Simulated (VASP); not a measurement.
Write the native input for VASP 6.6.1 that does the following.

| Quantity | Value |
| --- | --- |
| Task | single point |
| Functional | HSE06 |
| Potentials or basis | VASP PAW PBE potentials, release 64 (S, Pt) |
| Cutoff | 400 eV |
| k mesh | 6 × 6 × 1 |
| Occupations | gaussian, width 0.04 eV |
| Spin | no spin polarisation |
| Dipole correction | yes |
| Grid for exact exchange (PRECFOCK) | Normal |
| Further INCAR settings | ALGO = Normal; EDIFF = 1e-06; NBANDS = 18 |
| Share of exact exchange | 0.25 |
| Screening parameter | 0.2079 1/Å |

PtS2, a slab with vacuum:

```
CELL_PARAMETERS angstrom
3.54156 0.00000 0.00000
-1.77078 3.06708 0.00000
0.00000 0.00000 22.06000
ATOMIC_POSITIONS crystal
S 0.33333 0.66667 0.34035
S 0.66667 0.33333 0.45255
Pt 0.00000 0.00000 0.39654
```

One way to write it, as run:

POSCAR

```
PtS2
1.0
    3.5415575448      0.0000000000      0.0000000000
   -1.7707787724      3.0670788027      0.0000000000
    0.0000000000      0.0000000000     22.0600000000
S Pt
2 1
Direct
    0.3333333333      0.6666666667      0.3403508656
    0.6666666667      0.3333333333      0.4525503691
    0.0000000000      0.0000000000      0.3965363463
```

INCAR.step1

```
SYSTEM = PtS2
PREC = Accurate
ENCUT = 400
EDIFF = 1E-5
ISMEAR = 0
SIGMA = 0.04
LREAL = .False.
LASPH = .True.
NELM = 120
ALGO = Normal
ISIF = 2
LWAVE = .True.
LCHARG = .False.
LDIPOL = .True.
IDIPOL = 3
DIPOL = 0.5 0.5 0.396
NBANDS = 18
GGA = PE
GGA_COMPAT = .False.
NELMDL = -8
```

INCAR.step2

```
SYSTEM = PtS2
PREC = Accurate
ENCUT = 400
EDIFF = 1E-6
ISMEAR = 0
SIGMA = 0.04
LREAL = .False.
LASPH = .True.
NELM = 120
ALGO = Normal
ISIF = 2
LWAVE = .False.
LCHARG = .False.
LDIPOL = .True.
IDIPOL = 3
DIPOL = 0.5 0.5 0.396
GGA = PE
LHFCALC = .True.
HFSCREEN = 0.2079
PRECFOCK = Normal
NBANDS = 18
ISTART = 1
GGA_COMPAT = .False.
```

KPOINTS

```
Automatic mesh
0
Gamma
  6 6 1
  0 0 0
```

Potentials or basis: VASP PAW PBE potentials, release 64 (S, Pt).

Launch:

```bash
$ cat potpaw_PBE.64/S/POTCAR potpaw_PBE.64/Pt/POTCAR > POTCAR
$ cp INCAR.step1 INCAR
$ mpirun -np 1 vasp_std > vasp.out
$ cp INCAR.step2 INCAR
$ mpirun -np 1 vasp_std > vasp.out
```

Results of the run:

```yaml
Largest_force: 0.351 eV/Å
Band_gap_on_the_k_mesh: 2.93 eV (least direct gap 2.99 eV)
```

Caveat: the PAW data sets were made with another functional, which shifts forces and pressure a little; spin-orbit coupling is left out, which moves the levels of the heavy elements.

Wall time 16 min on 1 thread of Oxide Virtual Turin-like Processor, on a shared host, peak memory 0.35 GiB.
